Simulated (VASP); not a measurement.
# Cu (P1) in VASP: single point with PBE

Aim: the single point of Cu with PBE.

Program: VASP 6.6.1. These are calculated values, not measurements. Logs are shortened: lines on timing, memory, paths and dates and some standing lists are left out, and cuts for length are marked.

**1. The cell of the first run**

The typed cell holds 7 atoms: a = 5.112 Å, b = 5.112 Å, c = 5.112 Å, α = 60.00°, β = 60.00°, γ = 60.00°.

**2. Single point, PBE**

INCAR reads:

```
SYSTEM = Cu
ALGO = Normal ; EDIFF = 1E-6
ENCUT = 520 ; GGA = PE
GGA_COMPAT = .False. ; ISIF = 2
ISMEAR = 0 ; LASPH = .True.
LCHARG = .False. ; LREAL = .False.
LWAVE = .False. ; NBANDS = 48
NELM = 120 ; PREC = Accurate
SIGMA = 0.1
```

KPOINTS reads:

```
k-points
0
Gamma
  2 2 2
  0 0 0
```

POSCAR reads:

```
Cu
1.0
    0.0000000000      3.6150000000      3.6150000000
    3.6150000000      0.0000000000      3.6150000000
    3.6150000000      3.6150000000      0.0000000000
Cu
7
Direct
   -0.0470378976      0.0469045643      0.2501067773
    0.0430625173      0.5880448133     -0.0655590595
    0.0035307054      0.4844217151      0.5060360996
    0.5157982019     -0.0034394191     -0.0060894882
    0.4119872752     -0.0432633472      0.5654376210
    0.5362556017      0.4636744122      0.0133164592
    0.5364033195      0.4636572614      0.4867518672
```

Potentials or basis: VASP PAW PBE potentials, release 64 (Cu).

Run with:

```
$ cat potpaw_PBE.64/Cu/POTCAR > POTCAR
$ mpirun -np 1 vasp_std > vasp.out
```

OUTCAR:

```text
SYSTEM = Cu
   EDIFF = 1E-6
   ENCUT = 520
   GGA = PE
   ISIF = 2
   ISMEAR = 0
   LASPH = .True.
   LREAL = .False.
   NELM = 120
   PREC = Accurate

 ion  position               nearest neighbor table
   1  0.953  0.047  0.250-   3 2.42   4 2.43   7 2.45   6 2.45   5 2.56   2 2.56
   2  0.043  0.588  0.934-   4 2.43   6 2.47   7 2.47   1 2.56   3 2.61   3 2.61   5 2.67   4 2.75
                             7 2.76   6 2.76
   3  0.004  0.484  0.506-   1 2.42   5 2.43   7 2.49   6 2.50   2 2.61   2 2.61   6 2.63   7 2.63
                             5 2.75
   4  0.516  0.997  0.994-   1 2.43   2 2.43   6 2.49   7 2.49   5 2.61   5 2.61   7 2.63   6 2.63
                             2 2.75
   5  0.412  0.957  0.565-   3 2.43   7 2.46   6 2.47   1 2.56   4 2.61   4 2.61   2 2.67   3 2.75
                             6 2.76   7 2.76
   6  0.536  0.464  0.013-   7 2.42   1 2.45   2 2.47   5 2.47   4 2.49   3 2.50   3 2.63   4 2.63
                             7 2.69   5 2.76   2 2.76
   7  0.536  0.464  0.487-   6 2.42   1 2.45   5 2.46   2 2.47   4 2.49   3 2.49   3 2.63   4 2.63
                             6 2.69   2 2.76   5 2.76

  LATTYP: Found a face centered cubic cell.
 ALAT       =     7.2300000000

  Lattice vectors:

 A1 = (   0.0000000000,   3.6150000000,   3.6150000000)
 A2 = (   3.6150000000,   0.0000000000,   3.6150000000)
 A3 = (   3.6150000000,   3.6150000000,   0.0000000000)

Analysis of symmetry for initial positions (statically):
=====================================================================
 Subroutine PRICEL returns:
 Original cell was already a primitive cell.

 Routine SETGRP: Setting up the symmetry group for a
 face centered cubic supercell.

 Subroutine GETGRP returns: Found  1 space group operations
 (whereof  1 operations were pure point group operations)
 out of a pool of 48 trial point group operations.

The static configuration has the point symmetry C_1 .

Analysis of symmetry for dynamics (positions and initial velocities):
=====================================================================
 Subroutine PRICEL returns:
 Original cell was already a primitive cell.

 Routine SETGRP: Setting up the symmetry group for a
 face centered cubic supercell.

 Subroutine GETGRP returns: Found  1 space group operations
 (whereof  1 operations were pure point group operations)
 out of a pool of 48 trial point group operations.

The dynamic configuration has the point symmetry C_1 .

 Subroutine INISYM returns: Found  1 space group operations
 (whereof  1 operations are pure point group operations),
 and found     1 'primitive' translations

----------------------------------------------------------------------------------------

                                     Primitive cell

  volume of cell :      94.4833

  direct lattice vectors                    reciprocal lattice vectors
     0.000000000  3.615000000  3.615000000    -0.138312586  0.138312586  0.138312586
     3.615000000  0.000000000  3.615000000     0.138312586 -0.138312586  0.138312586
     3.615000000  3.615000000  0.000000000     0.138312586  0.138312586 -0.138312586

  length of vectors
     5.112382028  5.112382028  5.112382028     0.239564427  0.239564427  0.239564427

  position of ions in fractional coordinates (direct lattice)
     0.952962102  0.046904564  0.250106777
     0.043062517  0.588044813  0.934440940
     0.003530705  0.484421715  0.506036100
     0.515798202  0.996560581  0.993910512
     0.411987275  0.956736653  0.565437621
     0.536255602  0.463674412  0.013316459
     0.536403320  0.463657261  0.486751867

  ion indices of the primitive-cell ions
   primitive index   ion index
                 1           1
                 2           2
                 3           3
                 4           4
                 5           5
                 6           6
                 7           7

----------------------------------------------------------------------------------------

 KPOINTS: k-points

Automatic generation of k-mesh.
 Grid dimensions read from file:
 generate k-points for:    2    2    2

 Generating k-lattice:

  Cartesian coordinates                     Fractional coordinates (reciprocal lattice)
    -0.069156293  0.069156293  0.069156293     0.500000000  0.000000000  0.000000000
     0.069156293 -0.069156293  0.069156293     0.000000000  0.500000000  0.000000000
     0.069156293  0.069156293 -0.069156293     0.000000000  0.000000000  0.500000000

  Length of vectors
     0.119782214  0.119782214  0.119782214

  Shift w.r.t. Gamma in fractional coordinates (k-lattice)
     0.000000000  0.000000000  0.000000000

 Subroutine IBZKPT returns following result:
 ===========================================

 Found      8 irreducible k-points:

 Following reciprocal coordinates:
            Coordinates               Weight
  0.000000  0.000000  0.000000      1.000000
  0.500000  0.000000  0.000000      1.000000
  0.000000  0.500000  0.000000      1.000000
  0.000000  0.000000  0.500000      1.000000
  0.500000  0.500000  0.500000      1.000000
  0.500000  0.500000  0.000000      1.000000
  0.000000  0.500000  0.500000      1.000000
  0.500000  0.000000  0.500000      1.000000
   k-points           NKPTS =      8   k-points in BZ     NKDIM =      8   number of bands    NBANDS=     48
   number of dos      NEDOS =    301   number of ions     NIONS =      7
   total plane-waves  NPLWV =  64000
   dimension x,y,z NGX =    40 NGY =   40 NGZ =   40
   dimension x,y,z NGXF=    80 NGYF=   80 NGZF=   80
   ions per type =               7
   NGX,Y,Z   is equivalent  to a cutoff of  13.01, 13.01, 13.01 a.u.
   NGXF,Y,Z  is equivalent  to a cutoff of  26.01, 26.01, 26.01 a.u.
 SYSTEM =  Cu
   PREC   = accura    normal or accurate (medium, high low for compatibility)
   ISTART =      0    job   : 0-new  1-cont  2-samecut
   ICHARG =      2    charge: 1-file 2-atom 10-const
   ISPIN  =      1    spin polarized calculation?
   LNONCOLLINEAR =      F non collinear calculations
   LSORBIT =      F    spin-orbit coupling
   LASPH  =      T    aspherical Exc in radial PAW
   ENCUT  =  520.0 eV  38.22 Ry    6.18 a.u.   9.51  9.51  9.51*2*pi/ulx,y,z
   NELM   =    120;   NELMIN=  2; NELMDL= -5     # of ELM steps
   EDIFF  = 0.1E-05   stopping-criterion for ELM
   LREAL  =      F    real-space projection
   EDIFFG = 0.1E-04   stopping-criterion for IOM
   NSW    =      0    number of steps for IOM
   IBRION =     -1    ionic relax: 0-MD 1-quasi-New 2-CG
   NFREE  =      0    steps in history (QN), initial steepest desc. (CG)
   ISIF   =      2    stress and relaxation
   ISYM   =      2    0-nonsym 1-usesym 2-fastsym
   POTIM  = 0.5000    time-step for ionic-motion
   TEBEG  =    0.0;   TEEND  =   0.0 temperature during run
   PSTRESS=    0.0 pullay stress
   NELECT =      77.0000    total number of electrons
   NUPDOWN=      -1.0000    fix difference up-down
   EMIN   =  10.00;   EMAX   =-10.00  energy-range for DOS
   EFERMI =   0.00;   METHOD = LEGACY
   ISMEAR =     0;   SIGMA  =   0.10  broadening in eV -4-tet -1-fermi 0-gaus
   EFERMI_NEDOS =   21; number of points for ismear=-14 and -15
   IALGO  =     38    algorithm
   IMIX   =      4    mixing-type and parameters
     AMIX     =   0.40;   BMIX     =  1.00
     AMIX_MAG =   1.60;   BMIX_MAG =  1.00
  volume/ion in A,a.u.               =      13.50        91.09
  Fermi-wavevector in a.u.,A,eV,Ry     =   1.529162  2.889697 31.814990  2.338336
  Thomas-Fermi vector in A             =   2.636821
   LORBIT       =      0    0 simple, 1 ext, 2 COOP (PROOUT), +10 PAW based schemes
   GGA     = PE    functional components
   LHFCALC =     F    Hartree Fock is set to
   AEXX    =    0.0000 exact exchange contribution
   IVDW    =     0    specifies the selected vdW correction
   LEPSILON=     F    determine dielectric tensor
   LRPA    =     F    only Hartree local field effects (RPA)
 non-spin polarized calculation
 Gauss-broadening in eV      SIGMA  =   0.10
  energy-cutoff  :      520.00
  volume of cell :       94.48
 maximum number of plane-waves:      2637
 NGX is ok and might be reduce to    40

 number of electron      77.0000000 magnetization

 Free energy of the ion-electron system (eV)
  ---------------------------------------------------
  ext. energy  EPLUGINS =         0.00000000
  ---------------------------------------------------
  free energy    TOTEN  =       -23.53645942 eV

  energy without entropy =      -23.51977943  energy(sigma->0) =      -23.52811942

 E-fermi :   6.3353     XC(G=0): -11.9022

 val. band max:        6.3090827479   @ k =   0.5000   0.5000   0.0000
 cond. band min:       6.4062585378   @ k =   0.0000   0.5000   0.0000
 fundamental gap:      0.0971757899
 Fermi energy:         6.3353345001

 k-point     1 :       0.0000    0.0000    0.0000
  band No.  band energies     occupation
      1      -2.4126      2.00000
      2       1.5367      2.00000
      3       1.5692      2.00000
      4       1.7399      2.00000
      5       1.8778      2.00000
      6       1.9994      2.00000
[... 40 lines left out ...]
     47       9.9959      0.00000
     48      12.3213      0.00000

 k-point     2 :       0.5000    0.0000    0.0000
  band No.  band energies     occupation
      1      -0.6747      2.00000
      2       0.1233      2.00000
      3       1.6741      2.00000
      4       1.8481      2.00000
      5       1.9347      2.00000
      6       2.2775      2.00000
[... 40 lines left out ...]
     47      13.8820      0.00000
     48      14.3691      0.00000

 k-point     3 :       0.0000    0.5000    0.0000
  band No.  band energies     occupation
      1      -0.6747      2.00000
      2       0.1236      2.00000
      3       1.6741      2.00000
      4       1.8480      2.00000
      5       1.9343      2.00000
      6       2.2767      2.00000
[... 244 lines left out ...]
     47      14.4275      0.00000
     48      14.9703      0.00000

 k-point     8 :       0.5000    0.0000    0.5000
  band No.  band energies     occupation
      1       0.1582      2.00000
      2       0.3797      2.00000
      3       1.7520      2.00000
      4       1.7570      2.00000
      5       2.1302      2.00000
      6       2.2040      2.00000
[... 40 lines left out ...]
     47      14.4286      0.00000
     48      14.9709      0.00000

------------------------ aborting loop because EDIFF is reached ----------------------------------------

  FORCE on cell =-STRESS in cart. coord.  units (eV):
  Direction    XX          YY          ZZ          XY          YZ          ZX
  --------------------------------------------------------------------------------------
  -------------------------------------------------------------------------------------
  Total       -0.9015407     -0.9106119     -1.5959181     -1.7120514     -0.0036631      0.0069950
  in kB      -15.2876609    -15.4414834    -27.0623991    -29.0317005     -0.0621161      0.1186166
  external PRESSURE =     -19.2638478 kB  Pullay stress =       0.0000000 kB

 VOLUME and BASIS-vectors are now :
 -----------------------------------------------------------------------------
  energy-cutoff  :      520.00
  volume of cell :       94.48
      direct lattice vectors                 reciprocal lattice vectors
     0.000000000  3.615000000  3.615000000    -0.138312586  0.138312586  0.138312586
     3.615000000  0.000000000  3.615000000     0.138312586 -0.138312586  0.138312586
     3.615000000  3.615000000  0.000000000     0.138312586  0.138312586 -0.138312586

 POSITION                                       TOTAL-FORCE (eV/Angst)
 -----------------------------------------------------------------------------------
      1.07370      4.34909      3.61452        -0.011750      0.011163      0.005350
      5.50379      3.53367      2.28145         0.010409     -0.011459     -0.012161
      3.58051      1.84208      1.76395        -0.011099      0.012766     -0.007508
      7.19555      5.45760      5.46718        -0.010811      0.004606     -0.000779
      5.50266      3.53339      4.94794         0.020508     -0.012487      0.014499
      1.72432      1.98670      3.61475         0.012148      0.007906      0.003099
      3.43573      3.69871      3.61522        -0.009404     -0.012495     -0.002500
 -----------------------------------------------------------------------------------
    total drift:                                0.000248     -0.000271      0.000019

  FREE ENERGIE OF THE ION-ELECTRON SYSTEM (eV)
  ---------------------------------------------------
  free  energy   TOTEN  =       -23.5364594183 eV

  energy  without entropy=      -23.5197794296  energy(sigma->0) =      -23.52811942
```

Run time: 36 s. Hardware: 1 thread of Intel Xeon 8481C, shared host; peak memory 0.23 GiB.

What came out:

- Free energy: -23.5365 eV
- Pressure: -1.9 GPa
- Largest force: 0.028 eV/Å
- Band gap on the k mesh: zero (an odd number of electrons rules out a gap without spin polarisation)

Forces on the atoms (eV/Å):
```
Cu  -0.012  0.011  0.005
Cu   0.010 -0.011 -0.012
Cu  -0.011  0.013 -0.008
Cu  -0.011  0.005 -0.001
Cu   0.021 -0.012  0.014
Cu   0.012  0.008  0.003
Cu  -0.009 -0.012 -0.003
```

Stress tensor (GPa, compression positive):
```
-1.53 -2.90  0.01
-2.90 -1.54 -0.01
 0.01 -0.01 -2.71
```

Caveat: the k points lie up to 0.75 Å⁻¹ apart, too coarse for converged energies and pressures of a metal.

The gap in the log of VASP goes by the Fermi energy; the results here count the filled bands.